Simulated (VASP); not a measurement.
TiO:

```
CELL_PARAMETERS angstrom
0.00000 2.46929 2.46929
2.46929 0.00000 2.46929
2.46929 2.46929 0.00000
ATOMIC_POSITIONS crystal
Ti 0.00000 0.00000 0.00000
O 0.25000 0.25000 0.25000
```

Base run:

- Program: VASP 6.6.1
- Functional: LDA
- Potentials or basis: VASP PAW LDA potentials, release 64 (Ti_sv, O)
- Cutoff: 600 eV
- k mesh: 9 × 9 × 9
- Occupations: fermi-dirac, width 0.05 eV
- Spin: no spin polarisation
- Hubbard terms: Ti d U = 4.0 eV

Its results: band gap on the k mesh zero (bands 9 and 10 overlap by 0.19 eV); pressure -25.1 GPa.

The run is repeated on the same cell with these changes: hubbard terms from Ti d U = 4.0 eV to Ti d U = 5.0 eV. What comes out?

Band gap on the k mesh zero (bands 9 and 10 overlap by 0.08 eV); pressure -24.0 GPa.

Caveats: the cell stands under tension; U without spin polarisation on a metal has little footing.

Of two timed runs behind this (LDA+U single point; inputs of 2 atoms), the shorter took 19 s of wall time and the longer 22 s, on one MPI rank of Intel Xeon (Emerald Rapids). Launch command: `mpirun -np 1 vasp_std > vasp.out`. The hosts were shared with other jobs, which can slow a run.
